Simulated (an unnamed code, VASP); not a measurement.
# Two plane-wave programs on NbRh

```
Nb Rh
1.0
     2.80863    0.00000    0.00000
     0.00000    2.80863    0.00000
     0.00000    0.00000    3.81236
Nb Rh
1 1
Direct
  0.00000 0.00000 0.00000
  0.50000 0.50000 0.50000
```

Alike in both runs: functional LDA; k mesh 14 × 14 × 12; occupations fermi-dirac, width 0.15 eV; no spin polarisation.

The unnamed code relaxed the structure, and its values are those at the end. VASP's run is a single point on that final structure, the one shown.

|  | VASP | unnamed code |
| --- | --- | --- |
| version | VASP 6.6.1 | unnamed code |
| potentials or method | VASP PAW LDA potentials, release 64 (Nb_sv, Rh_pv) | scalar-relativistic, plane waves, PAW |
| plane-wave cutoff (eV) | 520 | 420 |
| valence electrons in the cell | 28 | 30 |

```tsv
	VASP	unnamed code	unnamed code less VASP
gap on the k mesh at the Fermi level (eV)	none	none	-
pressure (GPa)	0.3	0.0	-0.33
```

LDA's correlation is that of Perdew and Zunger in VASP and of Perdew and Wang (1992) in the unnamed code. A gap of «none» marks a metal or a gap that the smearing closes. VASP's potentials hold 28 valence electrons a cell and the unnamed code's 30, so a difference there can come from the potentials and not from the codes.

Time and hardware:

- unnamed code: 31 s of wall time on 1 thread of an Arm Neoverse V2, started by `dft run input.yaml --threads 1 --pin off --max-ram 3072MiB --backend cpu --events-out ev --progress --plain --runs-dir out`.

Each time is that of a single run on a host shared with other jobs, which can slow it. The unnamed code's time covers its whole relaxation, of 5 steps. The unnamed code was a development build. These times show the scale of the cost.
